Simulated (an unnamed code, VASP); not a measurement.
## Two plane-wave programs on LaY3O6

```
CELL_PARAMETERS angstrom
3.74350 0.00000 0.00000
-1.87175 3.24197 0.00000
0.00000 0.00000 11.93893
ATOMIC_POSITIONS crystal
La 0.33333 0.66667 0.11966
Y 0.66667 0.33333 0.37982
Y 0.66667 0.33333 0.86352
Y 0.33333 0.66667 0.62192
O 0.66667 0.33333 0.18712
O 0.66667 0.33333 0.67440
O 0.33333 0.66667 0.33587
O 0.33333 0.66667 0.81890
O 0.00000 0.00000 0.99216
O 0.00000 0.00000 0.50664
```

Alike in both runs: task relaxation of cell and atoms; functional PBE; k mesh 6 × 6 × 2; no spin polarisation.

|  | VASP | unnamed code |
| --- | --- | --- |
| version | VASP 6.6.1 | unnamed code |
| potentials or method | VASP PAW PBE potentials, release 64 (La, Y_sv, O) | scalar-relativistic, plane waves, PAW |
| plane-wave cutoff (eV) | 600 | 420 |
| occupations | gaussian, width 0.01 eV | fixed |
| valence electrons in the cell | 80 | 80 |

|  | VASP | unnamed code | unnamed code less VASP |
| --- | --- | --- | --- |
| gap on the k mesh at the Fermi level, each at its own relaxed structure (eV) | 4.02 | 4.02 | -0.002 |
| relaxed volume (Å³/atom) | 14.46 | 14.49 | +0.033 |
| relaxed length of the cell vector where the two differ most in proportion (Å) | 11.924 | 11.939 | +0.0152 |

Spin-orbit coupling is off throughout.

How long it took:

- unnamed code: 151 s of wall time on 1 thread of an Intel Xeon at 2.5 GHz (Skylake/Cascade Lake), started by `dft run input.yaml --threads 1 --pin off --max-ram 2560MiB --backend cpu --events-out ev --progress --plain --runs-dir out`.

Each time is that of a single run on a host shared with other jobs, which can slow it. The unnamed code's time covers its whole relaxation, of 7 steps. The unnamed code was a development build.
